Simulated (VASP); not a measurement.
Here is a VASP 6.6.1 calculation.

File INCAR:

```
  PREC = Accurate
  ENCUT = 750
  EDIFF = 1E-6
  ISMEAR = 0
  SIGMA = 0.05
  LREAL = False
  LASPH = True
  NELM = 120
  ALGO = Normal
  ISIF = 2
  LWAVE = False
  LCHARG = False
  GGA = PE
  NBANDS = 13
  GGA_COMPAT = False
```

KPOINTS

```
regular mesh
0
Gamma
  10 10 10
```

Contents of POSCAR:

```
Li2O
1.0
    0.0000000000      2.1161032254      2.7509341930
    2.1161032254      0.0000000000      2.7509341930
    2.1161032254      2.1161032254      0.0000000000
Li O
2 1
Direct
    0.2500000000      0.2500000000      0.2500000000
    0.7500000000      0.7500000000      0.7500000000
    0.0000000000      0.0000000000      0.0000000000
```

Potentials or basis: VASP PAW PBE potentials, release 64 (Li_sv, O).

The run is started by

```bash
$ cat potpaw_PBE.64/Li_sv/POTCAR potpaw_PBE.64/O/POTCAR > POTCAR
$ mpirun -np 1 vasp_std > vasp.out
```

**Question.** Estimate the pressure.

**Answer.** 0.1 GPa.

**Question.** Estimate the band gap on the k mesh.

**Answer.** 4.07 eV (least direct gap 4.74 eV).

Stress tensor (GPa, compression positive):
```
 20.02   0.00   0.00
  0.00  20.02   0.00
  0.00   0.00 -39.84
```

Caveat: the stress differs along the axes, from -40 to 20 GPa. A k mesh can miss the band edges.

Run time: the PBE single point behind this (3 atoms in its input) took 66 s on one MPI rank of Intel Xeon 8259CL. The host was shared, so the time is rough.
